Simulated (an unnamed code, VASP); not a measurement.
## WS2: VASP beside the unnamed code

```
W S
1.0
     3.12152    0.00000    0.00000
    -1.56076    2.70332    0.00000
     0.00000    0.00000   18.09414
W S
3 6
Cartesian
  1.5608 0.9011 11.9372
  0.0000 1.8022 17.8083
  0.0000 1.8022 6.0660
  1.5608 0.9011 19.3719
  1.5608 0.9011 7.6317
  0.0000 1.8022 13.5022
  1.5608 0.9011 16.2427
  1.5608 0.9011 4.5024
  0.0000 1.8022 10.3722
```

Alike in both runs: task single point; functional r2SCAN; k mesh 12 × 12 × 2; occupations gaussian, width 0.02 eV; no spin polarisation.

```csv
,VASP,unnamed code
version,VASP 6.6.1,unnamed code
potentials or method,"VASP PAW PBE potentials, release 64 (W_sv, S)","scalar-relativistic, plane waves, PAW"
plane-wave cutoff (eV),520,500
valence electrons in the cell,78,78
```

|  | VASP | unnamed code | unnamed code less VASP |
| --- | --- | --- | --- |
| gap on the k mesh at the Fermi level (eV) | 0.89 | 0.88 | -0.016 |
| least direct gap on the mesh (eV) | 2.05 | 2.05 | -0.003 |
| pressure (GPa) | 8.2 | 8.0 | -0.23 |
| traceless stress, the component that is largest in VASP (GPa) | -0.07 | -0.01 | +0.060 |
| rms of the force components (eV/Å) | 0.011 | 0.001 | -0.0106 |

VASP's potentials were made for PBE, not for r2SCAN. Atom by atom the forces differ by 0.011 eV/Å (rms over components). The unnamed code's warnings: structure snapped to symmetry.

Neither program's run includes spin-orbit coupling.

Time and hardware:

- unnamed code: 55 s of wall time on 2 threads of a virtual AMD Turin (Zen 5), started by `dft run input.yaml --threads 2 --pin off --max-ram 5120MiB --backend cpu --events-out ev --progress --plain --runs-dir out`.

Each run was timed once on a shared host, so it is rough. A run may also have computed things that aren't shown. The unnamed code was a development build.
